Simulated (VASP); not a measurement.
# HC16 (a cell with a defect) in VASP: molecular dynamics with PBE+D3(BJ)

Aim: the molecular dynamics of HC16 (a cell with a defect) with PBE+D3(BJ).

Program: VASP 6.6.1. These are calculated values, not measurements. Logs are shortened: lines on timing, memory, paths and dates and some standing lists are left out, and cuts for length are marked.

### Step 1. The cell of the first run

The cell holds a defect, 17 atoms: a = 5.049 Å, b = 5.049 Å, c = 5.049 Å, α = 60.00°, β = 60.00°, γ = 60.00°.

### Step 2. Molecular dynamics, PBE+D3(BJ), collinear spin

INCAR reads:

```
SYSTEM = HC16
  PREC = Accurate
  ENCUT = 520
  EDIFF = 1E-5
  ISMEAR = -1
  SIGMA = 0.02
  LREAL = Auto
  LASPH = .TRUE.
  NELM = 150
  ALGO = Normal
  ISIF = 2
  LWAVE = .FALSE.
  LCHARG = .FALSE.
  ISPIN = 2
  MAGMOM = 0 0 0 0 0 0 0 0 0 0 0 0 0 0 0 0.07 0.28
  LORBIT = 11
  GGA = PE
  IVDW = 12
  IBRION = 0
  NSW = 40
  POTIM = 0.5
  TEBEG = 1800.0
  TEEND = 1800.0
  ISYM = 0
  NELMIN = 4
  RANDOM_SEED = 373002 0 0
  MDALGO = 1
  ANDERSEN_PROB = 0.0
```

KPOINTS reads:

```
Automatic mesh
0
G
  2 2 2
  0 0 0
```

POSCAR reads:

```
HC16
1.0
    0.0000000000      3.5700000000      3.5700000000
    3.5700000000      0.0000000000      3.5700000000
    3.5700000000      3.5700000000      0.0000000000
C H
16 1
Direct
   -0.0037944200      0.0097097700     -0.0030691400
    0.1216889100      0.1351698000      0.1224254200
   -0.0038165700      0.0097248600      0.4988533400
    0.1187595000      0.1322212100      0.6253543500
   -0.0037627800      0.5115318300     -0.0030390000
    0.1187239300      0.6381552400      0.1194317200
   -0.0041225700      0.5104852700      0.4976739300
    0.1186688200      0.6382009400      0.6254284300
    0.4981403600      0.0096985600     -0.0030842900
    0.6246290500      0.1322081000      0.1194792900
    0.4969392200      0.0094108100      0.4976671600
    0.6246088600      0.1322255500      0.6253525000
    0.4969422300      0.5104085800     -0.0033122900
    0.6246964500      0.6382058700      0.1193865600
    0.4969277600      0.5104222800      0.4976574200
    0.6216764600      0.6352520400      0.6224038100
    0.3712612000      0.3858896000      0.3720774000
```

Potentials or basis: VASP PAW PBE potentials, release 64 (C, H).

The run is started by

```bash
$ cat potpaw_PBE.64/C/POTCAR potpaw_PBE.64/H/POTCAR > POTCAR
$ mpirun -np 1 vasp_std > vasp.out
```

OUTCAR:

```text
SYSTEM = HC16
   PREC = Accurate
   ENCUT = 520
   EDIFF = 1E-5
   ISMEAR = -1
   LREAL = Auto
   LASPH = .TRUE.
   NELM = 150
   ISIF = 2
   ISPIN = 2
   LORBIT = 11
   GGA = PE
   IVDW = 12
   IBRION = 0
   NSW = 40
   POTIM = 0.5
   TEBEG = 1800.0
   ISYM = 0
   NELMIN = 4
 IVDW          = 12

 ion  position               nearest neighbor table
   1  0.996  0.010  0.997-   6 1.53   4 1.53  10 1.53   2 1.55
   2  0.122  0.135  0.122-   5 1.55   3 1.55   1 1.55   9 1.55
   3  0.996  0.010  0.499-   8 1.53   4 1.53  12 1.53   2 1.55
   4  0.119  0.132  0.625-   3 1.53   1 1.53  11 1.56   7 1.56
   5  0.996  0.512  0.997-   8 1.53  14 1.53   6 1.53   2 1.55
   6  0.119  0.638  0.119-   1 1.53   5 1.53  13 1.56   7 1.56
[... 8 lines left out ...]
  15  0.497  0.510  0.498-  16 1.54  12 1.56   8 1.56  14 1.56
  16  0.622  0.635  0.622-  11 1.54   7 1.54  13 1.54  15 1.54
  17  0.371  0.386  0.372-

IMPORTANT INFORMATION: All symmetrisations will be switched off!
NOSYMM: (Re-)initialisation of all symmetry stuff for point group C_1.

----------------------------------------------------------------------------------------

                                     Primitive cell

  volume of cell :      90.9986

  direct lattice vectors                    reciprocal lattice vectors
     0.000000000  3.570000000  3.570000000    -0.140056022  0.140056022  0.140056022
     3.570000000  0.000000000  3.570000000     0.140056022 -0.140056022  0.140056022
     3.570000000  3.570000000  0.000000000     0.140056022  0.140056022 -0.140056022

  length of vectors
     5.048742418  5.048742418  5.048742418     0.242584147  0.242584147  0.242584147

  position of ions in fractional coordinates (direct lattice)
     0.996205580  0.009709770  0.996930860
     0.121688910  0.135169800  0.122425420
     0.996183430  0.009724860  0.498853340
     0.118759500  0.132221210  0.625354350
     0.996237220  0.511531830  0.996961000
     0.118723930  0.638155240  0.119431720
[... 9 lines left out ...]
     0.621676460  0.635252040  0.622403810
     0.371261200  0.385889600  0.372077400

  ion indices of the primitive-cell ions
   primitive index   ion index
                 1           1
                 2           2
                 3           3
                 4           4
                 5           5
                 6           6
[... 9 lines left out ...]
                16          16
                17          17

----------------------------------------------------------------------------------------

 KPOINTS: Automatic mesh

Automatic generation of k-mesh.
 Grid dimensions read from file:
 generate k-points for:    2    2    2

 Generating k-lattice:

  Cartesian coordinates                     Fractional coordinates (reciprocal lattice)
    -0.070028011  0.070028011  0.070028011     0.500000000  0.000000000  0.000000000
     0.070028011 -0.070028011  0.070028011     0.000000000  0.500000000  0.000000000
     0.070028011  0.070028011 -0.070028011     0.000000000  0.000000000  0.500000000

  Length of vectors
     0.121292073  0.121292073  0.121292073

  Shift w.r.t. Gamma in fractional coordinates (k-lattice)
     0.000000000  0.000000000  0.000000000

 Subroutine IBZKPT returns following result:
 ===========================================

 Found      8 irreducible k-points:

 Following reciprocal coordinates:
            Coordinates               Weight
  0.000000  0.000000  0.000000      1.000000
  0.500000  0.000000  0.000000      1.000000
  0.000000  0.500000  0.000000      1.000000
  0.000000  0.000000  0.500000      1.000000
  0.500000  0.500000  0.500000      1.000000
  0.500000  0.500000  0.000000      1.000000
  0.000000  0.500000  0.500000      1.000000
  0.500000  0.000000  0.500000      1.000000
   k-points           NKPTS =      8   k-points in BZ     NKDIM =      8   number of bands    NBANDS=     41
   number of dos      NEDOS =    301   number of ions     NIONS =     17
   total plane-waves  NPLWV =  64000
   dimension x,y,z NGX =    40 NGY =   40 NGZ =   40
   dimension x,y,z NGXF=    80 NGYF=   80 NGZF=   80
   ions per type =              16   1
   NGX,Y,Z   is equivalent  to a cutoff of  13.17, 13.17, 13.17 a.u.
   NGXF,Y,Z  is equivalent  to a cutoff of  26.34, 26.34, 26.34 a.u.
 SYSTEM =  HC16
   PREC   = accura    normal or accurate (medium, high low for compatibility)
   ISTART =      0    job   : 0-new  1-cont  2-samecut
   ICHARG =      2    charge: 1-file 2-atom 10-const
   ISPIN  =      2    spin polarized calculation?
   LNONCOLLINEAR =      F non collinear calculations
   LSORBIT =      F    spin-orbit coupling
   LASPH  =      T    aspherical Exc in radial PAW
   ENCUT  =  520.0 eV  38.22 Ry    6.18 a.u.   9.39  9.39  9.39*2*pi/ulx,y,z
   NELM   =    150;   NELMIN=  4; NELMDL= -5     # of ELM steps
   EDIFF  = 0.1E-04   stopping-criterion for ELM
   LREAL  =      T    real-space projection
   EDIFFG = 0.1E-03   stopping-criterion for IOM
   NSW    =     40    number of steps for IOM
   IBRION =      0    ionic relax: 0-MD 1-quasi-New 2-CG
   NFREE  =      0    steps in history (QN), initial steepest desc. (CG)
   ISIF   =      2    stress and relaxation
   ISYM   =      0    0-nonsym 1-usesym 2-fastsym
   POTIM  = 0.5000    time-step for ionic-motion
   TEBEG  = 1800.0;   TEEND  =1800.0 temperature during run
   PSTRESS=    0.0 pullay stress
   NELECT =      65.0000    total number of electrons
   NUPDOWN=      -1.0000    fix difference up-down
   EMIN   =  10.00;   EMAX   =-10.00  energy-range for DOS
   EFERMI =   0.00;   METHOD = LEGACY
   ISMEAR =    -1;   SIGMA  =   0.02  broadening in eV -4-tet -1-fermi 0-gaus
   EFERMI_NEDOS =   21; number of points for ismear=-14 and -15
   IALGO  =     38    algorithm
   IMIX   =      4    mixing-type and parameters
     AMIX     =   0.40;   BMIX     =  1.00
     AMIX_MAG =   1.60;   BMIX_MAG =  1.00
  volume/ion in A,a.u.               =       5.35        36.12
  Fermi-wavevector in a.u.,A,eV,Ry     =   1.463416  2.765455 29.138043  2.141586
  Thomas-Fermi vector in A             =   2.579513
   LORBIT       =     11    0 simple, 1 ext, 2 COOP (PROOUT), +10 PAW based schemes
   GGA     = PE    functional components
   LHFCALC =     F    Hartree Fock is set to
   AEXX    =    0.0000 exact exchange contribution
   IVDW    =    12    specifies the selected vdW correction
   LEPSILON=     F    determine dielectric tensor
   LRPA    =     F    only Hartree local field effects (RPA)
 molecular dynamics for ions
 spin polarized calculation
  energy-cutoff  :      520.00
  volume of cell :       91.00
 maximum number of plane-waves:      2452
 NGX is ok and might be reduce to    40

--------------------------------------- Ionic step        1  -------------------------------------------

 number of electron      65.0000003 magnetization       0.7499403

 Free energy of the ion-electron system (eV)
  ---------------------------------------------------
  ext. energy  EPLUGINS =         0.00000000
  ---------------------------------------------------
  free energy    TOTEN  =      -141.83502895 eV

  energy without entropy =     -141.83025521  energy(sigma->0) =     -141.83264208

------------------------ aborting loop because EDIFF is reached ----------------------------------------

 Edisp (eV)   -3.23262

 E8    (eV) :    -0.9204

  FORCE on cell =-STRESS in cart. coord.  units (eV):
  Direction    XX          YY          ZZ          XY          YZ          ZX
  --------------------------------------------------------------------------------------
  -------------------------------------------------------------------------------------
  Total       5.39494     5.40413     5.40259    -0.01629    -0.01103     0.00586
  in kB      94.98665    95.14851    95.12125    -0.28684    -0.19414     0.10314
  external pressure =       95.09 kB  Pullay stress =        0.00 kB
[... 168 lines left out ...]
  ENERGY OF THE ELECTRON-ION-THERMOSTAT SYSTEM (eV)
  ---------------------------------------------------
% ion-electron   TOTEN  =      -144.934709  see above
  kinetic energy EKIN   =         3.589935
  kin. lattice  EKIN_LAT=         0.000000  (temperature 1735.80 K)
  nose potential ES     =         0.000000
  nose kinetic   EPS    =         0.000000
  ---------------------------------------------------
  total energy   ETOTAL =      -141.344774 eV

[... ionic steps 4 to 37 ...]

--------------------------------------- Ionic step       38  -------------------------------------------

 number of electron      65.0000000 magnetization      -0.5001156

------------------------ aborting loop because EDIFF is reached ----------------------------------------

 Edisp (eV)   -3.23146

 E8    (eV) :    -0.9201
[... 113 lines left out ...]
  ENERGY OF THE ELECTRON-ION-THERMOSTAT SYSTEM (eV)
  ---------------------------------------------------
% ion-electron   TOTEN  =      -142.695604  see above
  kinetic energy EKIN   =         1.371485
  kin. lattice  EKIN_LAT=         0.000000  (temperature  663.14 K)
  nose potential ES     =         0.000000
  nose kinetic   EPS    =         0.000000
  ---------------------------------------------------
  total energy   ETOTAL =      -141.324119 eV

--------------------------------------- Ionic step       40  -------------------------------------------

 number of electron      64.9999999 magnetization       0.4997264

 Free energy of the ion-electron system (eV)
  ---------------------------------------------------
  ext. energy  EPLUGINS =         0.00000000
  ---------------------------------------------------
  free energy    TOTEN  =      -139.37976690 eV

  energy without entropy =     -139.37637218  energy(sigma->0) =     -139.37806954

 E-fermi :  12.3477     XC(G=0): -13.3411

 val. band max:       12.3284920116   @ k =   0.5000   0.5000   0.5000
 cond. band min:      12.3747702747   @ k =   0.5000   0.0000   0.5000
 fundamental gap:      0.0462782631
 Fermi energy:        12.3476588139

 spin component 1

 k-point     1 :       0.0000    0.0000    0.0000
  band No.  band energies     occupation
      1     -11.9819      1.00000
      2      -6.4629      1.00000
      3      -6.3417      1.00000
      4      -6.0905      1.00000
      5      -5.8533      1.00000
      6      -4.9105      1.00000
[... 341 lines left out ...]
     40      18.5954      0.00000
     41      18.7106      0.00000
 Fermi energy:        12.3476588139

 spin component 2

 k-point     1 :       0.0000    0.0000    0.0000
  band No.  band energies     occupation
      1     -11.9166      1.00000
      2      -6.4056      1.00000
      3      -6.2972      1.00000
      4      -6.0197      1.00000
      5      -5.8178      1.00000
      6      -4.7788      1.00000
[... 395 lines left out ...]
  ENERGY OF THE ELECTRON-ION-THERMOSTAT SYSTEM (eV)
  ---------------------------------------------------
% ion-electron   TOTEN  =      -142.611244  see above
  kinetic energy EKIN   =         1.262606
  kin. lattice  EKIN_LAT=         0.000000  (temperature  610.49 K)
  nose potential ES     =         0.000000
  nose kinetic   EPS    =         0.000000
  ---------------------------------------------------
  total energy   ETOTAL =      -141.348639 eV

 total charge

# of ion       s       p       d       tot
------------------------------------------
    1        0.830   1.759   0.000   2.588
    2        0.837   1.747   0.000   2.584
    3        0.833   1.811   0.000   2.645
    4        0.833   1.709   0.000   2.542
    5        0.829   1.754   0.000   2.583
    6        0.837   1.757   0.000   2.593
[... 9 lines left out ...]
   16        0.845   1.731   0.000   2.576
   17        0.578   0.075   0.000   0.652
--------------------------------------------------
tot         13.889  28.159   0.000  42.049

 magnetization (x)

# of ion       s       p       d       tot
------------------------------------------
    1        0.001  -0.001   0.000  -0.000
    2        0.005   0.005   0.000   0.010
    3        0.002   0.002   0.000   0.004
    4        0.012   0.028   0.000   0.040
    5        0.003   0.004   0.000   0.007
    6        0.009   0.025   0.000   0.033
[... 9 lines left out ...]
   16        0.024   0.095   0.000   0.119
   17        0.157   0.003   0.000   0.160
--------------------------------------------------
tot          0.242   0.157   0.000   0.400
```

Run time: 24 min. Hardware: 1 thread of Intel Xeon 6975P-C (Granite Rapids), shared host; peak memory 0.41 GiB.

What came out:

* Valence electrons inside the program's atomic spheres: C 2.59, 2.58, 2.65, 2.54, 2.53, 2.55, 2.62, 2.57, 2.63 (each value once); H 0.65
* Dispersion energy per atom: -0.190 eV

Step by step:
```tsv
step	potential energy change (eV)	largest force (eV/Å)	pressure (GPa)	volume (Å³)	temperature (K)
1	0.0000	0.0865	9.51	91.00	1800
2	0.0338	0.8288	9.61	91.00	1784
3	0.1329	1.6277	9.88	91.00	1736
4	0.2927	2.4160	10.37	91.00	1659
5	0.5059	3.1761	11.00	91.00	1556
6	0.7630	3.9029	11.75	91.00	1432
7	1.0523	4.5884	12.60	91.00	1293
8	1.3610	5.2162	13.48	91.00	1144
9	1.6759	5.7764	14.41	91.00	992
10	1.9832	6.2636	15.32	91.00	844
11	2.2700	6.6724	16.17	91.00	705
12	2.5246	6.9957	16.94	91.00	583
13	2.7371	7.2276	17.57	91.00	480
14	2.9002	7.3676	18.05	91.00	401
15	3.0090	7.4085	18.37	91.00	349
16	3.0618	7.3523	18.50	91.00	323
17	3.0600	7.2039	18.49	91.00	324
18	3.0075	6.9635	18.31	91.00	349
19	2.9108	6.6375	17.98	91.00	396
20	2.7782	6.2404	17.53	91.00	459
21	2.6193	5.7646	16.99	91.00	536
22	2.4444	5.2962	16.40	91.00	620
23	2.2639	4.9263	15.78	91.00	707
24	2.0876	4.5246	15.15	91.00	792
25	1.9244	4.1017	14.55	91.00	871
26	1.7818	3.6649	13.98	91.00	940
27	1.6658	3.2349	13.50	91.00	996
28	1.5811	2.9737	13.10	91.00	1037
29	1.5219	3.0693	12.72	91.00	1062
30	1.5178	3.1710	12.55	91.00	1072
31	1.5149	3.6784	12.47	91.00	1065
32	1.5592	3.9433	12.51	91.00	1044
33	1.6508	3.9082	12.68	91.00	1009
34	1.7265	4.3405	12.89	91.00	963
35	1.8396	4.4746	13.19	91.00	908
36	1.9877	4.8077	13.58	91.00	848
37	2.0950	5.2212	13.94	91.00	784
38	2.2246	5.5708	14.35	91.00	722
39	2.3720	5.8543	14.79	91.00	663
40	2.4564	6.1135	15.15	91.00	610
```

Caveat: the k points lie up to 0.76 Å⁻¹ apart.
